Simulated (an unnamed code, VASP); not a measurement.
# WS2: VASP beside the unnamed code

```xyz
6
Lattice="3.3110 0.0000 0.0000 -1.6555 2.7244 0.0000 0.0000 0.0000 23.5675" Properties=species:S:1:pos:R:3 pbc="T T T"
W     0.0000    1.8163   14.9553
W     1.6555    0.9081    8.6121
S     0.0000    1.8163    7.0454
S     1.6555    0.9081   13.3875
S     0.0000    1.8163   10.1800
S     1.6555    0.9081   16.5220
```

Change from the starting cell: strain +0.0525 x Voigt [1, 0, 0, 0, 0, 0], atoms carried along.

Alike in both runs: task single point; functional PBEsol; k mesh 12 × 12 × 2; occupations gaussian, width 0.05 eV; no spin polarisation.

|  | VASP | unnamed code |
| --- | --- | --- |
| version | VASP 6.6.1 | unnamed code |
| potentials or method | VASP PAW PBE potentials, release 64 (W_sv, S) | scalar-relativistic, plane waves, PAW |
| plane-wave cutoff (eV) | 520 | 420 |
| valence electrons in the cell | 52 | 52 |

```csv
,VASP,unnamed code,unnamed code less VASP
gap on the k mesh at the Fermi level (eV),1.25,1.23,-0.015
least direct gap on the mesh (eV),1.63,1.62,-0.003
rms of the force components (eV/Å),0.283,0.291,+0.0077
```

VASP's potentials were made for PBE, not for PBEsol. Atom by atom the forces differ by 0.009 eV/Å (rms over components). The unnamed code's warnings: xc potential rough in thin density.

Neither program's run includes spin-orbit coupling.

Cost of the runs:

- unnamed code: 28 s of wall time on 1 thread of an Intel Xeon Platinum 8488C (Sapphire Rapids), started by `dft run input.yaml --threads 1 --pin off --max-ram 2560MiB --backend cpu --events-out ev --progress --plain --runs-dir out`.

Each run was timed once on a host shared with other jobs, which can slow it. A time includes anything else that the run computed. The unnamed code was a development build.
